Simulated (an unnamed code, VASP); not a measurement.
## C: VASP beside the unnamed code

Contents of INCAR:

```
PREC     = Accurate       # precision mode
ENCUT    = 600            # plane-wave cutoff, eV
EDIFF    = 1E-7           # SCF threshold, eV
ISMEAR   = 0              # smearing method
SIGMA    = 0.1            # smearing width, eV
LREAL    = F              # projectors in reciprocal space
LASPH    = T              # aspherical terms in the spheres
NELM     = 80             # most SCF steps
ALGO     = Normal         # electronic algorithm
ISIF     = 3              # what is computed and relaxed
LWAVE    = F              # write WAVECAR
LCHARG   = F              # write CHGCAR
GGA      = PS             # functional
IBRION   = 2              # ionic algorithm
NSW      = 90             # ionic steps
EDIFFG   = -0.04          # ionic threshold
```

The input KPOINTS:

```
regular mesh
0
Gamma
  6 6 4
```

The input POSCAR:

```
C
1.0
    1.8919426155     -3.2064918765      0.0000000000
    1.8919426155      3.2064918765      0.0000000000
    0.0000000000      0.0000000000      3.7889184435
C
4
Direct
    0.1525000000      0.8475000000      0.0785000000
    0.6525000000      0.3475000000      0.4215000000
    0.8475000000      0.1525000000      0.9215000000
    0.3475000000      0.6525000000      0.5785000000
```

Input for the unnamed code:

```yaml
crystal:
  lattice:
    - [1.8919426155, -3.2064918765, 0.0]
    - [1.8919426155, 3.2064918765, 0.0]
    - [0.0, 0.0, 3.7889184435]
  atoms:
    - { symbol: C, position: [0.1525, 0.8475, 0.0785] }
    - { symbol: C, position: [0.6525, 0.3475, 0.4215] }
    - { symbol: C, position: [0.8475, 0.1525, 0.9215] }
    - { symbol: C, position: [0.3475, 0.6525, 0.5785] }
basis:
  ecutwfc: 420
kpoints:
  mp_grid: { grid: [6, 6, 4] }
hamiltonian:
  xc: pbesol
scf:
  occupations: { method: gaussian, width: 0.1 }
  lower_state_search: "off"
output:
  forces: true
  stress: true
  eigenvalues: true
relax:
  adjacent_minimum: "off"
  f_tol: 0.04
  max_steps: 70
  cell: { stress_tol: 0.4 }
```

Alike in both runs: task relaxation of cell and atoms; functional PBEsol; k mesh 6 × 6 × 4; occupations gaussian, width 0.1 eV; no spin polarisation.

|  | VASP | unnamed code |
| --- | --- | --- |
| version | VASP 6.6.1 | unnamed code |
| potentials or method | VASP PAW PBE potentials, release 64 (C), cutoff 600 eV | scalar-relativistic, plane waves, PAW |
| valence electrons in the cell | 16 | 16 |

```csv
,VASP,unnamed code,unnamed code less VASP
relaxed volume (Å³/atom),7.56,9.04,+1.483
relaxed cell length with the largest relative difference (Å),2.457,3.664,+1.2070
```

VASP's potentials were made for PBE, not for PBEsol. One of these differences is far larger than is usual between the two programs; its cause wasn't traced.

The k mesh is coarse, so the values compare programs but aren't converged. Noted on VASP's run: the volume moved by over 15 %.
